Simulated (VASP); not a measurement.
# Ba2ZnP2: single point with PBE

Ba2ZnP2:

```
Ba Zn P
1.0
    -3.40039    6.60636    3.21013
     3.40039   -6.60636    3.21013
     3.40039    6.60636   -3.21013
Ba Zn P
4 2 4
Direct
  0.36075 0.19398 0.55473
  0.63925 0.80602 0.44527
  0.13925 0.69398 0.83324
  0.86075 0.30602 0.16676
  0.25000 0.25000 0.00000
  0.75000 0.75000 0.00000
  0.10557 0.19919 0.30476
  0.89443 0.80081 0.69524
  0.39443 0.69919 0.09362
  0.60557 0.30081 0.90638
```

| Item | Value |
| --- | --- |
| Program | VASP 6.6.1 |
| Task | single point |
| Functional | PBE |
| Potentials or basis | VASP PAW PBE potentials, release 64 (Ba_sv, Zn, P) |
| Cutoff | 520 eV |
| k mesh | 6 × 6 × 6 |
| Occupations | gaussian, width 0.02 eV |
| Spin | no spin polarisation |

```yaml
Pressure: 0.6 GPa
Largest_force: 0.065 eV/Å
Band_gap_on_the_k_mesh: 0.69 eV (least direct gap 0.79 eV)
```

Forces on the atoms (eV/Å):
```
Ba  -0.043 -0.049  0.000
Ba   0.043  0.049  0.000
Ba  -0.043  0.049  0.000
Ba   0.043 -0.049  0.000
Zn   0.000  0.000  0.000
Zn   0.000  0.000  0.000
P   -0.006  0.016  0.000
P    0.006 -0.016  0.000
P   -0.006 -0.016  0.000
P    0.006  0.016  0.000
```

Levels at points of the mesh, in eV from the valence-band top:
```tsv
k point	band 40	band 41	band 42	band 43	band 44	band 45
(0.00, 0.00, 0.00)	-0.11	-0.06	-0.03	1.06	1.61	1.81
(0.50, 0.00, 0.00)	-0.93	-0.58	-0.58	1.51	1.51	1.80
(0.00, 0.50, 0.00)	-1.17	-0.83	-0.83	1.85	1.85	2.49
(0.50, 0.50, 0.00)	-0.73	-0.59	-0.02	1.57	1.82	1.91
(0.50, 0.50, 0.50)	-0.15	-0.12	-0.10	0.69	0.84	1.65
```

Run time: 23 min on 1 thread of Intel(R) Xeon(R) Processor (Emerald Rapids), on a shared host, peak memory 0.85 GiB.

Caveat: semilocal functionals underestimate gaps, and a narrow one can read as zero; spin-orbit coupling is left out, which moves the levels of the heavy elements. A k mesh can miss the band edges.
